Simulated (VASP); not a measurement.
# GaN (F-43m) in VASP: single point with LDA

Aim: the single point of GaN with LDA.

Program: VASP 6.6.1. These are calculated values, not measurements. Logs are shortened: lines on timing, memory, paths and dates and some standing lists are left out, and cuts for length are marked.

### Step 1. The cell of the first run

Symmetry: F-43m, No. 216, cubic system. Conventional cell: a = 4.455 Å, b = 4.455 Å, c = 4.455 Å, α = 90.00°, β = 90.00°, γ = 90.00°. Ga (site symmetry -43m) has 4 N at 1.93 Å within 2.6 Å. N (site symmetry -43m) has 4 Ga at 1.93 Å within 2.6 Å.

### Step 2. Single point, LDA

File INCAR:

```
  PREC = Accurate
  ENCUT = 1330
  EDIFF = 1E-6
  ISMEAR = 0
  SIGMA = 0.1
  LREAL = False
  LASPH = True
  NELM = 120
  ALGO = Normal
  ISIF = 2
  LWAVE = False
  LCHARG = False
  GGA = CA
  NBANDS = 26
  GGA_COMPAT = False
```

File KPOINTS:

```
Automatic mesh
0
Gamma
  6 4 6
```

File POSCAR:

```
GaN
1.0
    3.1503048237      0.0000000000      0.0000000000
    0.0000000000      4.4552037582      0.0000000000
    0.0000000000      0.0000000000      3.1503047738
Ga N
2 2
Direct
    0.0000000000      0.0000000000      0.0000000000
    0.5000000000      0.5000000000      0.5000031000
    0.5000000000      0.2500000000      0.0000000000
    0.0000000000      0.7500000000      0.5000031000
```

Potentials or basis: VASP PAW LDA potentials, release 64 (Ga_d, N_h).

Launch:

```sh
cat potpaw_LDA.64/Ga_d/POTCAR potpaw_LDA.64/N_h/POTCAR > POTCAR
mpirun -np 1 vasp_std > vasp.out
```

OUTCAR:

```text
PREC = Accurate
   ENCUT = 1330
   EDIFF = 1E-6
   ISMEAR = 0
   LREAL = False
   LASPH = True
   NELM = 120
   ISIF = 2
   GGA = CA

 ion  position               nearest neighbor table
   1  0.000  0.000  0.000-   4 1.93   3 1.93   3 1.93   4 1.93
   2  0.500  0.500  0.500-   3 1.93   4 1.93   4 1.93   3 1.93
   3  0.500  0.250  0.000-   2 1.93   1 1.93   1 1.93   2 1.93
   4  0.000  0.750  0.500-   1 1.93   2 1.93   2 1.93   1 1.93

  LATTYP: Found a simple tetragonal cell.
 ALAT       =     3.1503048237
 C/A-ratio  =     1.4142135468

  Lattice vectors:

 A1 = (  -3.1503048237,   0.0000000000,   0.0000000000)
 A2 = (   0.0000000000,   0.0000000000,   3.1503047738)
 A3 = (   0.0000000000,   4.4552037582,   0.0000000000)

Analysis of symmetry for initial positions (statically):
=====================================================================
 Subroutine PRICEL returns following result:

  LATTYP: Found a face centered cubic cell.
 ALAT       =     4.4551968596

  Lattice vectors:

 A1 = (  -1.5751524118,   2.2276018791,   1.5751426210)
 A2 = (   0.0000000000,   0.0000000000,   3.1503047738)
 A3 = (   1.5751524118,   2.2276018791,   1.5751621528)

   2 primitive cells build up your supercell.

 Routine SETGRP: Setting up the symmetry group for a
 simple tetragonal supercell.

 Subroutine GETGRP returns: Found  8 space group operations
 (whereof  8 operations were pure point group operations)
 out of a pool of 16 trial point group operations.

The static configuration has the point symmetry D_2d.

Analysis of symmetry for dynamics (positions and initial velocities):
=====================================================================
 Subroutine PRICEL returns following result:

  LATTYP: Found a face centered cubic cell.
 ALAT       =     4.4551968596

  Lattice vectors:

 A1 = (  -1.5751524118,   2.2276018791,   1.5751426210)
 A2 = (   0.0000000000,   0.0000000000,   3.1503047738)
 A3 = (   1.5751524118,   2.2276018791,   1.5751621528)

   2 primitive cells build up your supercell.

 Routine SETGRP: Setting up the symmetry group for a
 simple tetragonal supercell.

 Subroutine GETGRP returns: Found  8 space group operations
 (whereof  8 operations were pure point group operations)
 out of a pool of 16 trial point group operations.

The dynamic configuration has the point symmetry D_2d.

 Subroutine INISYM returns: Found  8 space group operations
 (whereof  8 operations are pure point group operations),
 and found     2 'primitive' translations

----------------------------------------------------------------------------------------

                                     Primitive cell

  volume of cell :      22.1077

  direct lattice vectors                    reciprocal lattice vectors
    -1.575152412  2.227601879  1.575142621    -0.317429600  0.224456625  0.000000000
     0.000000000  0.000000000  3.150304774    -0.000001968 -0.224456625  0.317429605
     1.575152412  2.227601879  1.575162153     0.317429600  0.224456625  0.000000000

  length of vectors
     3.150299911  3.150304774  3.150309677     0.388770276  0.388770280  0.388770276

  position of ions in fractional coordinates (direct lattice)
     0.000000000  0.000000000  0.000000000
     0.750000000  0.750003100  0.750000000

  ion indices of the primitive-cell ions
   primitive index   ion index
                 1           1
                 2           4

----------------------------------------------------------------------------------------

 KPOINTS: Automatic mesh

Automatic generation of k-mesh.
 Grid dimensions read from file:
 generate k-points for:    6    4    6

 Generating k-lattice:

  Cartesian coordinates                     Fractional coordinates (reciprocal lattice)
     0.052904933  0.000000000  0.000000000     0.166666667  0.000000000  0.000000000
     0.000000000  0.056114156  0.000000000     0.000000000  0.250000000  0.000000000
     0.000000000  0.000000000  0.052904934     0.000000000  0.000000000  0.166666667

  Length of vectors
     0.052904933  0.056114156  0.052904934

  Shift w.r.t. Gamma in fractional coordinates (k-lattice)
     0.000000000  0.000000000  0.000000000

 Subroutine IBZKPT returns following result:
 ===========================================

 Found     30 irreducible k-points:

 Following reciprocal coordinates:
            Coordinates               Weight
  0.000000  0.000000  0.000000      1.000000
  0.166667  0.000000  0.000000      4.000000
  0.333333  0.000000  0.000000      4.000000
  0.500000  0.000000  0.000000      2.000000
  0.000000  0.250000  0.000000      2.000000
  0.166667  0.250000  0.000000      8.000000
[... 16 lines left out ...]
  0.500000  0.000000  0.333333      4.000000
  0.333333  0.250000  0.333333      8.000000
 [... further k-points ...]
   k-points           NKPTS =     30   k-points in BZ     NKDIM =     30   number of bands    NBANDS=     26
   number of dos      NEDOS =    301   number of ions     NIONS =      4
   total plane-waves  NPLWV =  86400
   dimension x,y,z NGX =    40 NGY =   54 NGZ =   40
   dimension x,y,z NGXF=    80 NGYF=  108 NGZF=   80
   ions per type =               2   2
   NGX,Y,Z   is equivalent  to a cutoff of  21.11, 20.15, 21.11 a.u.
   NGXF,Y,Z  is equivalent  to a cutoff of  42.22, 40.30, 42.22 a.u.
 SYSTEM =  unknown system
   PREC   = accura    normal or accurate (medium, high low for compatibility)
   ISTART =      0    job   : 0-new  1-cont  2-samecut
   ICHARG =      2    charge: 1-file 2-atom 10-const
   ISPIN  =      1    spin polarized calculation?
   LNONCOLLINEAR =      F non collinear calculations
   LSORBIT =      F    spin-orbit coupling
   LASPH  =      T    aspherical Exc in radial PAW
   ENCUT  = 1330.0 eV  97.75 Ry    9.89 a.u.   9.37 13.25  9.37*2*pi/ulx,y,z
   NELM   =    120;   NELMIN=  2; NELMDL= -5     # of ELM steps
   EDIFF  = 0.1E-05   stopping-criterion for ELM
   LREAL  =      F    real-space projection
   EDIFFG = 0.1E-04   stopping-criterion for IOM
   NSW    =      0    number of steps for IOM
   IBRION =     -1    ionic relax: 0-MD 1-quasi-New 2-CG
   NFREE  =      0    steps in history (QN), initial steepest desc. (CG)
   ISIF   =      2    stress and relaxation
   ISYM   =      2    0-nonsym 1-usesym 2-fastsym
   POTIM  = 0.5000    time-step for ionic-motion
   TEBEG  =    0.0;   TEEND  =   0.0 temperature during run
   PSTRESS=    0.0 pullay stress
   NELECT =      36.0000    total number of electrons
   NUPDOWN=      -1.0000    fix difference up-down
   EMIN   =  10.00;   EMAX   =-10.00  energy-range for DOS
   EFERMI =   0.00;   METHOD = LEGACY
   ISMEAR =     0;   SIGMA  =   0.10  broadening in eV -4-tet -1-fermi 0-gaus
   EFERMI_NEDOS =   21; number of points for ismear=-14 and -15
   IALGO  =     38    algorithm
   IMIX   =      4    mixing-type and parameters
     AMIX     =   0.40;   BMIX     =  1.00
     AMIX_MAG =   1.60;   BMIX_MAG =  1.00
  volume/ion in A,a.u.               =      11.05        74.59
  Fermi-wavevector in a.u.,A,eV,Ry     =   1.528685  2.888796 31.795166  2.336879
  Thomas-Fermi vector in A             =   2.636410
   LORBIT       =      0    0 simple, 1 ext, 2 COOP (PROOUT), +10 PAW based schemes
   GGA     = CA    functional components
   LHFCALC =     F    Hartree Fock is set to
   AEXX    =    0.0000 exact exchange contribution
   IVDW    =     0    specifies the selected vdW correction
   LEPSILON=     F    determine dielectric tensor
   LRPA    =     F    only Hartree local field effects (RPA)
 non-spin polarized calculation
 Gauss-broadening in eV      SIGMA  =   0.10
  energy-cutoff  :     1330.00
  volume of cell :       44.22
 maximum number of plane-waves:      4936
 NGX is ok and might be reduce to    40

 number of electron      36.0000004 magnetization

 Free energy of the ion-electron system (eV)
  ---------------------------------------------------
  ext. energy  EPLUGINS =         0.00000000
  ---------------------------------------------------
  free energy    TOTEN  =       -27.89106680 eV

  energy without entropy =      -27.89106680  energy(sigma->0) =      -27.89106680

 E-fermi :   6.1929     XC(G=0): -12.3194

 val. band max:        5.7411938572   @ k =   0.0000   0.0000   0.0000
 cond. band min:       7.7149920741   @ k =   0.0000   0.0000   0.0000
 fundamental gap:      1.9737982169
 Fermi energy:         6.1929228853

 k-point     1 :       0.0000    0.0000    0.0000
  band No.  band energies     occupation
      1     -10.3670      2.00000
      2      -9.2152      2.00000
      3      -7.8513      2.00000
      4      -7.8513      2.00000
      5      -7.8511      2.00000
      6      -7.7685      2.00000
[... 18 lines left out ...]
     25      17.4926      0.00000
     26      19.8639      0.00000

 k-point     2 :       0.1667    0.0000    0.0000
  band No.  band energies     occupation
      1     -10.1518      2.00000
      2      -9.2157      2.00000
      3      -7.8279      2.00000
      4      -7.8185      2.00000
      5      -7.7783      2.00000
      6      -7.7414      2.00000
[... 18 lines left out ...]
     25      17.2381      0.00000
     26      19.2831      0.00000

 k-point     3 :       0.3333    0.0000    0.0000
  band No.  band energies     occupation
      1      -9.6899      2.00000
      2      -9.2454      2.00000
      3      -7.7668      2.00000
      4      -7.7665      2.00000
      5      -7.7327      2.00000
      6      -7.6042      2.00000
[... 18 lines left out ...]
     25      16.8439      0.00000
     26      18.1195      0.00000

 k-point     4 :       0.5000    0.0000    0.0000
  band No.  band energies     occupation
      1      -9.3667      2.00000
      2      -9.3667      2.00000
      3      -7.7442      2.00000
      4      -7.7442      2.00000
      5      -7.6869      2.00000
      6      -7.6869      2.00000
[... 18 lines left out ...]
     25      17.2790      0.00000
     26      17.2790      0.00000
[... 496 lines left out ...]
      1      -9.3570      2.00000
      2      -9.2114      2.00000
      3      -7.7151      2.00000
      4      -7.7150      2.00000
      5      -7.6257      2.00000
      6      -7.6075      2.00000
[... 18 lines left out ...]
     25      17.2573      0.00000
     26      18.7644      0.00000

 k-point    23 :       0.5000    0.0000    0.3333
  band No.  band energies     occupation
      1      -9.2416      2.00000
      2      -9.2416      2.00000
      3      -7.7376      2.00000
      4      -7.7376      2.00000
      5      -7.5810      2.00000
      6      -7.5810      2.00000
[... 18 lines left out ...]
     25      18.9887      0.00000
     26      18.9896      0.00000

 k-point    24 :       0.3333    0.2500    0.3333
  band No.  band energies     occupation
      1      -9.3331      2.00000
      2      -9.2313      2.00000
      3      -7.7280      2.00000
      4      -7.6959      2.00000
      5      -7.6760      2.00000
      6      -7.5967      2.00000
[... 18 lines left out ...]
     25      18.2616      0.00000
     26      18.3341      0.00000

 [... further k-points ...]
[... 5 lines left out ...]
  --------------------------------------------------------------------------------------
  -------------------------------------------------------------------------------------
  Total        0.3007674      0.2833435      0.3007674      0.0000000      0.0000000      0.0000000
  in kB       10.8985491     10.2671796     10.8985487      0.0000000      0.0000000      0.0000000
  external PRESSURE =      10.6880925 kB  Pullay stress =       0.0000000 kB

 VOLUME and BASIS-vectors are now :
 -----------------------------------------------------------------------------
  energy-cutoff  :     1330.00
  volume of cell :       44.22
      direct lattice vectors                 reciprocal lattice vectors
     3.150304824  0.000000000  0.000000000     0.317429600  0.000000000  0.000000000
     0.000000000  4.455203758  0.000000000     0.000000000  0.224456625  0.000000000
     0.000000000  0.000000000  3.150304774     0.000000000  0.000000000  0.317429605

 POSITION                                       TOTAL-FORCE (eV/Angst)
 -----------------------------------------------------------------------------------
      0.00000      0.00000      0.00000         0.000000     -0.000000     -0.000000
      1.57515      2.22760      1.57516        -0.000000     -0.000000     -0.000000
      1.57515      1.11380      0.00000         0.000000      0.000000      0.000000
      0.00000      3.34140      1.57516         0.000000      0.000000      0.000000
 -----------------------------------------------------------------------------------
    total drift:                               -0.000000     -0.000000     -0.011177

  FREE ENERGIE OF THE ION-ELECTRON SYSTEM (eV)
  ---------------------------------------------------
  free  energy   TOTEN  =       -27.8910668046 eV

  energy  without entropy=      -27.8910668046  energy(sigma->0) =      -27.89106680
```

Run time: 4.5 min. Hardware: 1 thread of Intel Xeon Platinum 8259CL at 2.50GHz (Skylake/Cascade Lake), shared host; peak memory 0.3 GiB.

What came out:

```yaml
Free_energy: -27.8911 eV
Pressure: 1.1 GPa
Band_gap_on_the_k_mesh: 1.97 eV
```
